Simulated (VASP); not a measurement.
# TaBiS3 (R-3c) in VASP: single point with PBE

Aim: the single point of TaBiS3 with PBE.

All numbers are computed with VASP 6.6.1; they aren't measurements. Logs are shortened: lines on timing, memory, paths and dates and some standing lists are left out, and cuts for length are marked.

### Step 1. The cell of the first run

The structure is trigonal, space group R-3c (No. 167). The conventional cell has a = 6.707 Å, b = 6.707 Å, c = 16.429 Å, α = 90.00°, β = 90.00°, γ = 120.00°. Ta (site symmetry -3) has 6 S at 2.45 Å within 3.2 Å. Bi (site symmetry 32) has 9 S at 2.75 to 3.41 Å within 3.6 Å. S (site symmetry 2) has 2 Ta at 2.45 Å and 1 Bi at 2.75 Å within 3.2 Å.

### Step 2. Single point, PBE, collinear spin

The input, INCAR:

```
SYSTEM = TaBiS3
  ALGO = Normal
  EDIFF = 1E-6
  ENCUT = 520
  GGA = PE
  ISIF = 2
  ISMEAR = 0
  ISPIN = 2
  LASPH = .TRUE.
  LCHARG = .TRUE.
  LELF = .TRUE.
  LMAXMIX = 4
  LORBIT = 11
  LREAL = .FALSE.
  LVHAR = .TRUE.
  LWAVE = .FALSE.
  MAGMOM = 1 1 0 0 0 0 0 0 0 0
  NBANDS = 59
  NELM = 150
  PREC = Accurate
  SIGMA = 0.1
```

The input, KPOINTS:

```
k-points
0
G
  4 4 4
  0 0 0
```

The input, POSCAR:

```
TaBiS3
1.0
    3.3535799300      1.9361902800      5.4763731000
   -3.3535799300      1.9361902800      5.4763731000
    0.0000000000     -3.8723805500      5.4763731000
Ta Bi S
2 2 6
Direct
    0.5000000000      0.5000000000      0.5000000000
    0.0000000000      0.0000000000      0.0000000000
    0.7500000000      0.7500000000      0.7500000000
    0.2500000000      0.2500000000      0.2500000000
    0.8397492200      0.2500000000      0.6602507800
    0.6602507800      0.8397492200      0.2500000000
    0.2500000000      0.6602507800      0.8397492200
    0.1602507800      0.7500000000      0.3397492200
    0.3397492200      0.1602507800      0.7500000000
    0.7500000000      0.3397492200      0.1602507800
```

Potentials or basis: VASP PAW PBE potentials, release 64 (Ta_pv, Bi_d, S).

Run with:

```
cat potpaw_PBE.64/Ta_pv/POTCAR potpaw_PBE.64/Bi_d/POTCAR potpaw_PBE.64/S/POTCAR > POTCAR
mpirun -np 1 vasp_std > vasp.out
```

OUTCAR:

```text
SYSTEM = TaBiS3
   EDIFF = 1E-6
   ENCUT = 520
   GGA = PE
   ISIF = 2
   ISMEAR = 0
   ISPIN = 2
   LASPH = .TRUE.
   LORBIT = 11
   LREAL = .FALSE.
   NELM = 150
   PREC = Accurate

 ion  position               nearest neighbor table
   1  0.500  0.500  0.500-   5 2.45   8 2.45   7 2.45  10 2.45   9 2.45   6 2.45
   2  0.000  0.000  0.000-   7 2.45  10 2.45   8 2.45   5 2.45   9 2.45   6 2.45
   3  0.750  0.750  0.750-   9 2.75   8 2.75  10 2.75
   4  0.250  0.250  0.250-   6 2.75   5 2.75   7 2.75
   5  0.840  0.250  0.660-   1 2.45   2 2.45   4 2.75
   6  0.660  0.840  0.250-   1 2.45   2 2.45   4 2.75
   7  0.250  0.660  0.840-   2 2.45   1 2.45   4 2.75
   8  0.160  0.750  0.340-   1 2.45   2 2.45   3 2.75
   9  0.340  0.160  0.750-   1 2.45   2 2.45   3 2.75
  10  0.750  0.340  0.160-   2 2.45   1 2.45   3 2.75

  LATTYP: Found a face centered cubic cell.
 ALAT       =     9.4853564485

  Lattice vectors:

 A1 = (   3.3535799300,   1.9361902800,   5.4763731000)
 A2 = (  -3.3535799300,   1.9361902800,   5.4763731000)
 A3 = (   0.0000000000,  -3.8723805500,   5.4763731000)

Analysis of symmetry for initial positions (statically):
=====================================================================
 Subroutine PRICEL returns:
 Original cell was already a primitive cell.

 Routine SETGRP: Setting up the symmetry group for a
 face centered cubic supercell.

 Subroutine GETGRP returns: Found 12 space group operations
 (whereof  6 operations were pure point group operations)
 out of a pool of 48 trial point group operations.

The static configuration has the point symmetry S_6 .
 The point group associated with its full space group is D_3d.

Analysis of symmetry for dynamics (positions and initial velocities):
=====================================================================
 Subroutine PRICEL returns:
 Original cell was already a primitive cell.

 Routine SETGRP: Setting up the symmetry group for a
 face centered cubic supercell.

 Subroutine GETGRP returns: Found 12 space group operations
 (whereof  6 operations were pure point group operations)
 out of a pool of 48 trial point group operations.

The dynamic configuration has the point symmetry S_6 .
 The point group associated with its full space group is D_3d.

Analysis of structural, dynamic, and magnetic symmetry:
=====================================================================
 Subroutine PRICEL returns:
 Original cell was already a primitive cell.

 Routine SETGRP: Setting up the symmetry group for a
 face centered cubic supercell.

 Subroutine GETGRP returns: Found 12 space group operations
 (whereof  6 operations were pure point group operations)
 out of a pool of 48 trial point group operations.

The overall configuration has the point symmetry S_6 .
 The point group associated with its full space group is D_3d.

 Subroutine INISYM returns: Found 12 space group operations
 (whereof  6 operations are pure point group operations),
 and found     1 'primitive' translations

----------------------------------------------------------------------------------------

                                     Primitive cell

  volume of cell :     213.3541

  direct lattice vectors                    reciprocal lattice vectors
     3.353579930  1.936190280  5.476373100     0.149094404  0.086079694  0.060867535
    -3.353579930  1.936190280  5.476373100    -0.149094404  0.086079694  0.060867535
     0.000000000 -3.872380550  5.476373100     0.000000000 -0.172159388  0.060867535

  length of vectors
     6.707159867  6.707159867  6.707159865     0.182602606  0.182602606  0.182602606

  position of ions in fractional coordinates (direct lattice)
     0.500000000  0.500000000  0.500000000
     0.000000000  0.000000000  0.000000000
     0.750000000  0.750000000  0.750000000
     0.250000000  0.250000000  0.250000000
     0.839749220  0.250000000  0.660250780
     0.660250780  0.839749220  0.250000000
     0.250000000  0.660250780  0.839749220
     0.160250780  0.750000000  0.339749220
     0.339749220  0.160250780  0.750000000
     0.750000000  0.339749220  0.160250780

  ion indices of the primitive-cell ions
   primitive index   ion index
                 1           1
                 2           2
                 3           3
                 4           4
                 5           5
                 6           6
                 7           7
                 8           8
                 9           9
                10          10

----------------------------------------------------------------------------------------

 KPOINTS: k-points

Automatic generation of k-mesh.
 Grid dimensions read from file:
 generate k-points for:    4    4    4

 Generating k-lattice:

  Cartesian coordinates                     Fractional coordinates (reciprocal lattice)
     0.037273601  0.021519924  0.015216884     0.250000000  0.000000000  0.000000000
    -0.037273601  0.021519924  0.015216884     0.000000000  0.250000000  0.000000000
     0.000000000 -0.043039847  0.015216884     0.000000000  0.000000000  0.250000000

  Length of vectors
     0.045650652  0.045650652  0.045650652

  Shift w.r.t. Gamma in fractional coordinates (k-lattice)
     0.000000000  0.000000000  0.000000000

 Subroutine IBZKPT returns following result:
 ===========================================

 Found     13 irreducible k-points:

 Following reciprocal coordinates:
            Coordinates               Weight
  0.000000  0.000000  0.000000      1.000000
  0.250000  0.000000  0.000000      6.000000
  0.250000  0.250000  0.250000      2.000000
  0.500000  0.000000  0.000000      3.000000
  0.500000  0.500000  0.500000      1.000000
  0.250000  0.250000  0.000000      6.000000
  0.500000  0.250000  0.000000     12.000000
  0.250000  0.250000 -0.250000      6.000000
  0.500000  0.250000  0.500000      6.000000
 -0.250000  0.250000  0.000000      6.000000
  0.250000  0.250000  0.500000      6.000000
  0.500000  0.500000  0.000000      3.000000
 -0.250000  0.500000  0.250000      6.000000
   k-points           NKPTS =     13   k-points in BZ     NKDIM =     13   number of bands    NBANDS=     59
   number of dos      NEDOS =    301   number of ions     NIONS =     10
   total plane-waves  NPLWV = 125000
   dimension x,y,z NGX =    50 NGY =   50 NGZ =   50
   dimension x,y,z NGXF=   100 NGYF=  100 NGZF=  100
   ions per type =               2   2   6
   NGX,Y,Z   is equivalent  to a cutoff of  12.39, 12.39, 12.39 a.u.
   NGXF,Y,Z  is equivalent  to a cutoff of  24.79, 24.79, 24.79 a.u.
 SYSTEM =  TaBiS3
   PREC   = accura    normal or accurate (medium, high low for compatibility)
   ISTART =      0    job   : 0-new  1-cont  2-samecut
   ICHARG =      2    charge: 1-file 2-atom 10-const
   ISPIN  =      2    spin polarized calculation?
   LNONCOLLINEAR =      F non collinear calculations
   LSORBIT =      F    spin-orbit coupling
   LASPH  =      T    aspherical Exc in radial PAW
   ENCUT  =  520.0 eV  38.22 Ry    6.18 a.u.  12.47 12.47 12.47*2*pi/ulx,y,z
   NELM   =    150;   NELMIN=  2; NELMDL= -5     # of ELM steps
   EDIFF  = 0.1E-05   stopping-criterion for ELM
   LREAL  =      F    real-space projection
   EDIFFG = 0.1E-04   stopping-criterion for IOM
   NSW    =      0    number of steps for IOM
   IBRION =     -1    ionic relax: 0-MD 1-quasi-New 2-CG
   NFREE  =      0    steps in history (QN), initial steepest desc. (CG)
   ISIF   =      2    stress and relaxation
   ISYM   =      2    0-nonsym 1-usesym 2-fastsym
   POTIM  = 0.5000    time-step for ionic-motion
   TEBEG  =    0.0;   TEEND  =   0.0 temperature during run
   PSTRESS=    0.0 pullay stress
   NELECT =      88.0000    total number of electrons
   NUPDOWN=      -1.0000    fix difference up-down
   EMIN   =  10.00;   EMAX   =-10.00  energy-range for DOS
   EFERMI =   0.00;   METHOD = LEGACY
   ISMEAR =     0;   SIGMA  =   0.10  broadening in eV -4-tet -1-fermi 0-gaus
   EFERMI_NEDOS =   21; number of points for ismear=-14 and -15
   IALGO  =     38    algorithm
   IMIX   =      4    mixing-type and parameters
     AMIX     =   0.40;   BMIX     =  1.00
     AMIX_MAG =   1.60;   BMIX_MAG =  1.00
  volume/ion in A,a.u.               =      21.34       143.98
  Fermi-wavevector in a.u.,A,eV,Ry     =   1.218621  2.302860 20.205164  1.485038
  Thomas-Fermi vector in A             =   2.353901
   LORBIT       =     11    0 simple, 1 ext, 2 COOP (PROOUT), +10 PAW based schemes
   GGA     = PE    functional components
   LHFCALC =     F    Hartree Fock is set to
   AEXX    =    0.0000 exact exchange contribution
   IVDW    =     0    specifies the selected vdW correction
   LEPSILON=     F    determine dielectric tensor
   LRPA    =     F    only Hartree local field effects (RPA)
 spin polarized calculation
 Gauss-broadening in eV      SIGMA  =   0.10
  energy-cutoff  :      520.00
  volume of cell :      213.35
 maximum number of plane-waves:      5769
 NGX is ok and might be reduce to    50

 number of electron      87.9999996 magnetization       0.0051851

 Free energy of the ion-electron system (eV)
  ---------------------------------------------------
  ext. energy  EPLUGINS =         0.00000000
  ---------------------------------------------------
  free energy    TOTEN  =       -60.37893566 eV

  energy without entropy =      -60.33629456  energy(sigma->0) =      -60.35761511

 E-fermi :   6.8377     XC(G=0): -10.4287

 val. band max:        6.8216347781   @ k =   0.5000   0.2500   0.0000
 cond. band min:       6.8562662034   @ k =   0.2500   0.2500   0.2500
 fundamental gap:      0.0346314253
 Fermi energy:         6.8377022724

 spin component 1

 k-point     1 :       0.0000    0.0000    0.0000
  band No.  band energies     occupation
      1     -28.7937      1.00000
      2     -28.7937      1.00000
      3     -28.7902      1.00000
      4     -28.7852      1.00000
      5     -28.7852      1.00000
      6     -28.7819      1.00000
[... 756 lines left out ...]
     55      10.0178      0.00000
     56      10.0178      0.00000
 Fermi energy:         6.8377022724

 spin component 2

 k-point     1 :       0.0000    0.0000    0.0000
  band No.  band energies     occupation
      1     -28.7929      1.00000
      2     -28.7929      1.00000
      3     -28.7894      1.00000
      4     -28.7845      1.00000
      5     -28.7845      1.00000
      6     -28.7812      1.00000
[... 756 lines left out ...]
     55      10.0184      0.00000
     56      10.0184      0.00000
 [bands above 56 left out]

------------------------ aborting loop because EDIFF is reached ----------------------------------------

  FORCE on cell =-STRESS in cart. coord.  units (eV):
  Direction    XX          YY          ZZ          XY          YZ          ZX
  --------------------------------------------------------------------------------------
  -------------------------------------------------------------------------------------
  Total        4.0901704      4.0901704      0.1646874      0.0000000      0.0000000      0.0000000
  in kB       30.7150345     30.7150345      1.2367163      0.0000000      0.0000000      0.0000000
  external PRESSURE =      20.8889284 kB  Pullay stress =       0.0000000 kB

 VOLUME and BASIS-vectors are now :
 -----------------------------------------------------------------------------
  energy-cutoff  :      520.00
  volume of cell :      213.35
      direct lattice vectors                 reciprocal lattice vectors
     3.353579930  1.936190280  5.476373100     0.149094404  0.086079694  0.060867535
    -3.353579930  1.936190280  5.476373100    -0.149094404  0.086079694  0.060867535
     0.000000000 -3.872380550  5.476373100     0.000000000 -0.172159388  0.060867535

 POSITION                                       TOTAL-FORCE (eV/Angst)
 -----------------------------------------------------------------------------------
      0.00000      0.00000      8.21456        -0.000000      0.000000     -0.000000
      0.00000      0.00000      0.00000        -0.000000      0.000000     -0.000000
      0.00000      0.00000     12.32184        -0.000000      0.000000     -0.000000
      0.00000      0.00000      4.10728        -0.000000     -0.000000     -0.000000
      1.97777     -0.44678      9.58365        -0.001777     -0.003078     -0.000000
     -0.60196      1.93619      9.58365         0.003554      0.000000      0.000000
     -1.37581     -1.48941      9.58365        -0.001777      0.003078     -0.000000
     -1.97777      0.44678      6.84547         0.001777      0.003078     -0.000000
      0.60196     -1.93619      6.84547        -0.003554     -0.000000      0.000000
      1.37581      1.48941      6.84547         0.001777     -0.003078     -0.000000
 -----------------------------------------------------------------------------------
    total drift:                               -0.000000     -0.000000     -0.000000

  FREE ENERGIE OF THE ION-ELECTRON SYSTEM (eV)
  ---------------------------------------------------
  free  energy   TOTEN  =       -60.3789356599 eV

  energy  without entropy=      -60.3362945634  energy(sigma->0) =      -60.35761511

 total charge

# of ion       s       p       d       tot
------------------------------------------
    1        0.295   6.190   2.298   8.783
    2        0.295   6.190   2.298   8.783
    3        1.610   1.040   9.946  12.596
    4        1.610   1.040   9.946  12.596
    5        1.340   2.393   0.000   3.734
    6        1.340   2.393   0.000   3.734
    7        1.340   2.393   0.000   3.734
    8        1.340   2.393   0.000   3.734
    9        1.340   2.393   0.000   3.734
   10        1.340   2.393   0.000   3.734
--------------------------------------------------
tot         11.852  28.821  24.489  65.161

 magnetization (x)

# of ion       s       p       d       tot
------------------------------------------
    1        0.000   0.000   0.001   0.001
    2        0.000   0.000   0.001   0.001
    3        0.000   0.000   0.000   0.000
    4        0.000   0.000   0.000   0.000
    5       -0.000  -0.000   0.000  -0.000
    6       -0.000  -0.000   0.000  -0.000
    7       -0.000  -0.000   0.000  -0.000
    8       -0.000  -0.000   0.000  -0.000
    9       -0.000  -0.000   0.000  -0.000
   10       -0.000  -0.000   0.000  -0.000
--------------------------------------------------
tot          0.000   0.000   0.002   0.002
```

Run time: 12 min. Hardware: 1 thread of Intel Xeon (Emerald Rapids), shared host; peak memory 0.58 GiB.

Results:

| Property | Result |
| --- | --- |
| Free energy | -60.3789 eV |
| Pressure | 2.1 GPa |
| Largest force | 0.004 eV/Å |
| Band gap on the k mesh | zero (filled and empty bands overlap) |
| Net moment | 0.01 μB per cell |
| Valence electrons inside the program's atomic spheres | Ta 8.78; Bi 12.60; S 3.73 |

Forces in eV/Å, atoms in the order of the input:
```
Ta   0.000  0.000  0.000
Ta   0.000  0.000  0.000
Bi   0.000  0.000  0.000
Bi   0.000  0.000  0.000
S   -0.002 -0.003  0.000
S    0.004  0.000  0.000
S   -0.002  0.003  0.000
S    0.002  0.003  0.000
S   -0.004  0.000  0.000
S    0.002 -0.003  0.000
```

Levels at points of the mesh, in eV from the Fermi level:
Spin up:
```csv
k point,band 41,band 42,band 43,band 44,band 45,band 46,band 47,band 48
"(0.00, 0.00, 0.00)",-2.03,-1.80,-0.85,-0.85,-0.54,0.42,0.42,0.80
"(0.50, 0.00, 0.00)",-2.08,-2.08,-0.31,-0.31,0.28,0.28,0.82,0.82
"(0.50, 0.50, 0.50)",-2.19,-2.19,-0.76,-0.76,0.42,0.42,0.42,0.42
"(0.50, 0.50, 0.00)",-2.33,-1.92,-0.83,-0.14,-0.05,0.14,0.55,0.93
```
Spin down:
```tsv
k point	band 40	band 41	band 42	band 43	band 44	band 45	band 46	band 47	band 48	band 49
(0.00, 0.00, 0.00)	-2.19	-2.03	-1.80	-0.85	-0.85	-0.54	0.42	0.42	0.80	0.91
(0.50, 0.00, 0.00)	-2.46	-2.08	-2.08	-0.31	-0.31	0.28	0.28	0.82	0.82	1.12
(0.50, 0.50, 0.50)	-2.59	-2.18	-2.18	-0.76	-0.76	0.42	0.42	0.42	0.42	1.42
(0.50, 0.50, 0.00)	-2.64	-2.33	-1.92	-0.83	-0.14	-0.05	0.14	0.55	0.93	1.35
```

Caveat: spin-orbit coupling is left out, which moves the levels of the heavy elements.

The gap in the log of VASP goes by the Fermi energy; the results here count the filled bands.